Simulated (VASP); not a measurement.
# LiPr (P1) in VASP: single point with PBE+U

Aim: the single point of LiPr with PBE+U.

All numbers are computed with VASP 6.6.1; they aren't measurements. Logs are shortened: lines on timing, memory, paths and dates and some standing lists are left out, and cuts for length are marked.

## (1) The cell of the first run

The typed cell holds 2 atoms: a = 3.148 Å, b = 3.150 Å, c = 5.246 Å, α = 90.14°, β = 90.04°, γ = 60.21°.

## (2) Single point, PBE+U, collinear spin, ferromagnetic start

POSCAR

```
LiPr
1.0
    1.5785740000      2.7238750000     -0.0010630000
   -1.5806210000      2.7250570000     -0.0038970000
    0.0047030000     -0.0047530000      5.2460430000
Pr Li
1 1
Direct
    0.0000680000      0.0078650000      0.0083340000
    0.3186010000      0.3512460000      0.4907380000
```

INCAR.step1

```
ALGO     = Normal         # electronic algorithm
EDIFF    = 1E-6           # SCF threshold, eV
ENCUT    = 520            # plane-wave cutoff, eV
GGA      = PE             # functional
ISIF     = 2              # what is computed and relaxed
ISMEAR   = 1              # smearing method
ISPIN    = 2              # spin polarisation
LASPH    = True           # aspherical terms in the spheres
LCHARG   = True           # write CHGCAR
LDAU     = True           # DFT+U
LDAUJ    = 0 0          
LDAUL    = 3 -1           # shell
LDAUPRINT= 1            
LDAUTYPE = 2            
LDAUU    = 3.9 0          # U, eV
LMAXMIX  = 6              # l up to which the mixer works
LREAL    = False          # projectors in reciprocal space
LWAVE    = False          # write WAVECAR
MAGMOM   = 2 0            # initial moments
NBANDS   = 19             # bands
NELM     = 150            # most SCF steps
PREC     = Accurate       # precision mode
SIGMA    = 0.1031         # smearing width, eV
```

KPOINTS.step1

```
Automatic mesh
0
Gamma
  7 7 4
  0.5 0.5 0
```

INCAR.step2

```
ALGO     = Normal         # electronic algorithm
EDIFF    = 1E-6           # SCF threshold, eV
ENCUT    = 520            # plane-wave cutoff, eV
GGA      = PE             # functional
ICHARG   = 11             # starting density
ISIF     = 2              # what is computed and relaxed
ISMEAR   = -5             # smearing method
ISPIN    = 2              # spin polarisation
LASPH    = True           # aspherical terms in the spheres
LCHARG   = False          # write CHGCAR
LDAU     = True           # DFT+U
LDAUJ    = 0 0          
LDAUL    = 3 -1           # shell
LDAUPRINT= 1            
LDAUTYPE = 2            
LDAUU    = 3.9 0          # U, eV
LMAXMIX  = 6              # l up to which the mixer works
LORBIT   = 11             # projections on sites
LREAL    = False          # projectors in reciprocal space
LWAVE    = False          # write WAVECAR
MAGMOM   = 2 0            # initial moments
NEDOS    = 1001           # points of the DOS
NELM     = 150            # most SCF steps
PREC     = Accurate       # precision mode
SIGMA    = 0.1031         # smearing width, eV
```

KPOINTS.step2

```
k-points
0
Gamma
  11 11 6
```

Potentials or basis: VASP PAW PBE potentials, release 64 (Pr, Li_sv).

On the command line:

```bash
cat potpaw_PBE.64/Pr/POTCAR potpaw_PBE.64/Li_sv/POTCAR > POTCAR
cp INCAR.step1 INCAR
cp KPOINTS.step1 KPOINTS
mpirun -np 1 vasp_std > vasp.out
cp INCAR.step2 INCAR
cp KPOINTS.step2 KPOINTS
mpirun -np 1 vasp_std > vasp.out
```

OUTCAR:

```text
EDIFF = 1E-6
   ENCUT = 520
   GGA = PE
   ICHARG = 11
   ISIF = 2
   ISMEAR = -5
   ISPIN = 2
   LASPH = True
   LORBIT = 11
   LREAL = False
   NELM = 150
   PREC = Accurate

 ion  position               nearest neighbor table
   1  0.000  0.008  0.008-
   2  0.319  0.351  0.491-

  LATTYP: Found a triclinic cell.
 ALAT       =     3.1502878576
 B/A-ratio  =     0.9993487824
 C/A-ratio  =     1.6652596520
 COS(alpha) =     0.0006720286
 COS(beta)  =     0.0024705497
 COS(gamma) =     0.4968406678

  Lattice vectors:

 A1 = (  -1.5806210000,   2.7250570000,  -0.0038970000)
 A2 = (   1.5785740000,   2.7238750000,  -0.0010630000)
 A3 = (  -0.0047030000,   0.0047530000,  -5.2460430000)

Analysis of symmetry for initial positions (statically):
=====================================================================
 Subroutine PRICEL returns:
 Original cell was already a primitive cell.

 Routine SETGRP: Setting up the symmetry group for a
 triclinic supercell.

 Subroutine GETGRP returns: Found  1 space group operations
 (whereof  1 operations were pure point group operations)
 out of a pool of  2 trial point group operations.

The static configuration has the point symmetry C_1 .

Analysis of symmetry for dynamics (positions and initial velocities):
=====================================================================
 Subroutine PRICEL returns:
 Original cell was already a primitive cell.

 Routine SETGRP: Setting up the symmetry group for a
 triclinic supercell.

 Subroutine GETGRP returns: Found  1 space group operations
 (whereof  1 operations were pure point group operations)
 out of a pool of  2 trial point group operations.

The dynamic configuration has the point symmetry C_1 .

Analysis of structural, dynamic, and magnetic symmetry:
=====================================================================
 Subroutine PRICEL returns:
 Original cell was already a primitive cell.

 Routine SETGRP: Setting up the symmetry group for a
 triclinic supercell.

 Subroutine GETGRP returns: Found  1 space group operations
 (whereof  1 operations were pure point group operations)
 out of a pool of  2 trial point group operations.

The overall configuration has the point symmetry C_1 .

 Subroutine INISYM returns: Found  1 space group operations
 (whereof  1 operations are pure point group operations),
 and found     1 'primitive' translations

----------------------------------------------------------------------------------------

                                     Primitive cell

  volume of cell :      45.1532

  direct lattice vectors                    reciprocal lattice vectors
     1.578574000  2.723875000 -0.001063000     0.316605147  0.183641034 -0.000117450
    -1.580621000  2.725057000 -0.003897000    -0.316468117  0.183403724  0.000449876
[... 121 lines left out ...]
   LRPA    =     F    only Hartree local field effects (RPA)
 spin polarized calculation
 Fermi weights with tetrahedron method with Bloechl corrections
  energy-cutoff  :      520.00
  volume of cell :       45.15
 maximum number of plane-waves:      1232

atom =   1  type =  1  l = 3

 onsite density matrix

spin component  1

  0.9348 -0.0012 -0.0790  0.0065  0.0314 -0.0002  0.0224
 -0.0012  0.0093  0.0033  0.0066  0.0083  0.0022  0.0010
 -0.0790  0.0033  0.1533 -0.0011  0.3195  0.0011  0.0351
  0.0065  0.0066 -0.0011  0.0204 -0.0017  0.0072 -0.0002
  0.0314  0.0083  0.3195 -0.0017  0.8180  0.0008  0.0974
 -0.0002  0.0022  0.0011  0.0072  0.0008  0.0130  0.0000
  0.0224  0.0010  0.0351 -0.0002  0.0974  0.0000  0.0182

spin component  2

  0.0097  0.0001  0.0003  0.0004  0.0001  0.0000 -0.0001
  0.0001  0.0040  0.0000  0.0007  0.0002  0.0005  0.0000
  0.0003  0.0000  0.0032  0.0001 -0.0007  0.0002 -0.0002
  0.0004  0.0007  0.0001  0.0051  0.0000  0.0006 -0.0000
  0.0001  0.0002 -0.0007  0.0000  0.0021 -0.0000 -0.0003
  0.0000  0.0005  0.0002  0.0006 -0.0000  0.0030 -0.0000
 -0.0001  0.0000 -0.0002 -0.0000 -0.0003 -0.0000  0.0030

 occupancies and eigenvectors

  o =  0.0017  v =  0.0000  0.0000  0.0000  0.0000  0.0000  0.0000  0.0000 -0.0257 -0.0619  0.4027  0.0084  0.8767 -0.0148  0.2538      0.0000  0.0000  0.0000  0.0000  0.0000  0.0000  0.0000  0.0000  0.0000  0.0000  0.0000  0.0000  0.0000  0.0000
  o =  0.0027  v =  0.0000  0.0000  0.0000  0.0000  0.0000  0.0000  0.0000 -0.0148  0.2380  0.1900  0.1591 -0.0859 -0.9350 -0.0078      0.0000  0.0000  0.0000  0.0000  0.0000  0.0000  0.0000  0.0000  0.0000  0.0000  0.0000  0.0000  0.0000  0.0000
  o =  0.0031  v =  0.0000  0.0000  0.0000  0.0000  0.0000  0.0000  0.0000  0.0149  0.0294 -0.0481 -0.0024 -0.2546  0.0124  0.9652      0.0000  0.0000  0.0000  0.0000  0.0000  0.0000  0.0000  0.0000  0.0000  0.0000  0.0000  0.0000  0.0000  0.0000
  o =  0.0035  v =  0.0000  0.0000  0.0000  0.0000  0.0000  0.0000  0.0000 -0.0292  0.2393  0.8453 -0.2245 -0.3487  0.2275 -0.0602      0.0000  0.0000  0.0000  0.0000  0.0000  0.0000  0.0000  0.0000  0.0000  0.0000  0.0000  0.0000  0.0000  0.0000
  o =  0.0037  v =  0.0000  0.0000  0.0000  0.0000  0.0000  0.0000  0.0000  0.0315  0.8190 -0.2859 -0.4541  0.1927  0.0548  0.0093      0.0000  0.0000  0.0000  0.0000  0.0000  0.0000  0.0000  0.0000  0.0000  0.0000  0.0000  0.0000  0.0000  0.0000
  o =  0.0057  v =  0.0000  0.0000  0.0000  0.0000  0.0000  0.0000  0.0000  0.0929 -0.4582 -0.0258 -0.8426 -0.0166 -0.2652  0.0082      0.0000  0.0000  0.0000  0.0000  0.0000  0.0000  0.0000  0.0000  0.0000  0.0000  0.0000  0.0000  0.0000  0.0000
  o =  0.0058  v = -0.0072 -0.8002  0.0183  0.4996 -0.0216 -0.2616  0.2021  0.0000  0.0000  0.0000  0.0000  0.0000  0.0000  0.0000      0.0000  0.0000  0.0000  0.0000  0.0000  0.0000  0.0000  0.0000  0.0000  0.0000  0.0000  0.0000  0.0000  0.0000
  o =  0.0061  v =  0.0080 -0.1758 -0.1050  0.0961  0.1582 -0.0411 -0.9602  0.0000  0.0000  0.0000  0.0000  0.0000  0.0000  0.0000      0.0000  0.0000  0.0000  0.0000  0.0000  0.0000  0.0000  0.0000  0.0000  0.0000  0.0000  0.0000  0.0000  0.0000
  o =  0.0093  v = -0.0060 -0.4474 -0.0697 -0.2824  0.0274  0.8447  0.0295  0.0000  0.0000  0.0000  0.0000  0.0000  0.0000  0.0000      0.0000  0.0000  0.0000  0.0000  0.0000  0.0000  0.0000  0.0000  0.0000  0.0000  0.0000  0.0000  0.0000  0.0000
  o =  0.0098  v =  0.0000  0.0000  0.0000  0.0000  0.0000  0.0000  0.0000 -0.9942 -0.0254 -0.0503 -0.0892 -0.0104 -0.0153  0.0108      0.0000  0.0000  0.0000  0.0000  0.0000  0.0000  0.0000  0.0000  0.0000  0.0000  0.0000  0.0000  0.0000  0.0000
  o =  0.0170  v = -0.0948  0.0590 -0.9147  0.0574  0.3494 -0.0424  0.1536  0.0000  0.0000  0.0000  0.0000  0.0000  0.0000  0.0000      0.0000  0.0000  0.0000  0.0000  0.0000  0.0000  0.0000  0.0000  0.0000  0.0000  0.0000  0.0000  0.0000  0.0000
  o =  0.0274  v = -0.0005  0.3537  0.0434  0.8112 -0.0185  0.4631 -0.0112  0.0000  0.0000  0.0000  0.0000  0.0000  0.0000  0.0000      0.0000  0.0000  0.0000  0.0000  0.0000  0.0000  0.0000  0.0000  0.0000  0.0000  0.0000  0.0000  0.0000  0.0000
  o =  0.9430  v = -0.9859  0.0026  0.1370 -0.0073  0.0958  0.0004 -0.0086  0.0000  0.0000  0.0000  0.0000  0.0000  0.0000  0.0000      0.0000  0.0000  0.0000  0.0000  0.0000  0.0000  0.0000  0.0000  0.0000  0.0000  0.0000  0.0000  0.0000  0.0000
  o =  0.9584  v =  0.1376  0.0092  0.3555 -0.0011  0.9177  0.0012  0.1116  0.0000  0.0000  0.0000  0.0000  0.0000  0.0000  0.0000      0.0000  0.0000  0.0000  0.0000  0.0000  0.0000  0.0000  0.0000  0.0000  0.0000  0.0000  0.0000  0.0000  0.0000

 number of electron      16.0000001 magnetization       2.2824657

 Free energy of the ion-electron system (eV)
  ---------------------------------------------------
  ext. energy  EPLUGINS =         0.00000000
  ---------------------------------------------------
  free energy    TOTEN  =        -6.00020638 eV

  energy without entropy =       -6.00020638  energy(sigma->0) =       -6.00020638

 E-fermi :   5.2307     XC(G=0):  -9.5855

 val. band max:        5.4839711772   @ k =  -0.1818   0.1818   0.5000
 cond. band min:       5.1120236074   @ k =  -0.0909  -0.3636   0.1667
 fundamental gap:     -0.3719475698
 Fermi energy:         5.2306871356

 spin component 1

 k-point     1 :       0.0000    0.0000    0.0000
  band No.  band energies     occupation
      1     -40.7622      1.00000
      2     -31.2504      1.00000
      3     -13.3317      1.00000
      4     -11.6842      1.00000
      5     -11.2811      1.00000
      6       1.7051      1.00000
      7       2.2756      1.00000
      8       2.9861      1.00000
      9       3.8753      1.00000
     10       5.8733      0.00000
     11       6.4141      0.00000
     12       6.7753      0.00000
[... 745 lines left out ...]
      2     -29.7469      1.00000
      3     -13.2293      1.00000
      4     -12.3248      1.00000
      5     -12.0900      1.00000
      6       4.6260      1.00000
      7       4.9261      0.98162
      8       5.6307     -0.01442
      9       6.4839      0.00000
     10       7.3223      0.00000
     11       7.6002      0.00000
     12       7.8802      0.00000
     13       7.9154      0.00000

 [... further k-points ...]
[... 5 lines left out ...]
  --------------------------------------------------------------------------------------
  -------------------------------------------------------------------------------------
  Total        2.9177134      2.9374059      2.9091103     -0.0371547      0.0084219      0.0065648
  in kB      103.5295472    104.2282976    103.2242825     -1.3183636      0.2988359      0.2329387
  external PRESSURE =     103.6607091 kB  Pullay stress =       0.0000000 kB

 VOLUME and BASIS-vectors are now :
 -----------------------------------------------------------------------------
  energy-cutoff  :      520.00
  volume of cell :       45.15
      direct lattice vectors                 reciprocal lattice vectors
     1.578574000  2.723875000 -0.001063000     0.316605147  0.183641034 -0.000117450
    -1.580621000  2.725057000 -0.003897000    -0.316468117  0.183403724  0.000449876
     0.004703000 -0.004753000  5.246043000    -0.000170934  0.000173452  0.190620174

 POSITION                                       TOTAL-FORCE (eV/Angst)
 -----------------------------------------------------------------------------------
     -0.01229      0.02158      0.04369        -0.017953     -0.020806     -0.293523
     -0.04994      1.82266      2.57273         0.017953      0.020806      0.293523
 -----------------------------------------------------------------------------------
    total drift:                               -0.000608     -0.003301     -0.008308

  FREE ENERGIE OF THE ION-ELECTRON SYSTEM (eV)
  ---------------------------------------------------
  free  energy   TOTEN  =        -6.0002063791 eV

  energy  without entropy=       -6.0002063791  energy(sigma->0) =       -6.00020638

 total charge

# of ion       s       p       d       f       tot
--------------------------------------------------
    1        1.999   5.238   0.899   1.997  10.133
    2        2.043   0.055   0.000   0.000   2.098
--------------------------------------------------
tot          4.041   5.293   0.899   1.997  12.230

 magnetization (x)

# of ion       s       p       d       f       tot
--------------------------------------------------
    1       -0.006  -0.030   0.083   1.937   1.984
    2        0.000   0.004   0.000   0.000   0.004
--------------------------------------------------
tot         -0.006  -0.025   0.083   1.937   1.988
```

Run time: 9.8 min. Hardware: 1 thread of Intel Xeon 6975P-C (Granite Rapids), shared host; peak memory 0.49 GiB.

What came out:

```
Net moment                                            : 2.28 μB per cell
Site moments                                          : Pr +1.98; Li +0.00 μB
Valence electrons inside the program's atomic spheres : Pr 10.13; Li 2.10
```

Levels at points of the mesh, in eV from the Fermi level:
Spin up:
```csv
k point,band 7,band 8,band 9,band 10,band 11,band 12
"(0.00, 0.00, 0.00)",-2.96,-2.24,-1.36,0.64,1.18,1.54
"(0.00, 0.00, 0.50)",-2.38,-2.24,-1.46,-0.09,0.71,1.19
```
Spin down:
```csv
k point,band 5,band 6,band 7,band 8,band 9,band 10
"(0.00, 0.00, 0.00)",-15.54,-3.29,-0.89,1.55,2.25,2.27
"(0.00, 0.00, 0.50)",-15.54,-1.97,-1.30,0.32,1.78,2.25
```

Eigenvalues of the final occupation matrices:
```
    site  spin  trace                         eigenvalues
site 1 f     1   1.97  0.01 0.01 0.01 0.02 0.03 0.94 0.96
site 1 f     2   0.03  0.00 0.00 0.00 0.00 0.00 0.01 0.01
```

Caveat: the cutoff is under 1.25 times the usual one of these potentials, so pressure, stress and relaxed cells hold a basis-set (Pulay) error; the magnetic or orbital state may not be the lowest; spin-orbit coupling is left out, which moves the levels of the heavy elements. The state reached can hang on the start; a lower one may exist.
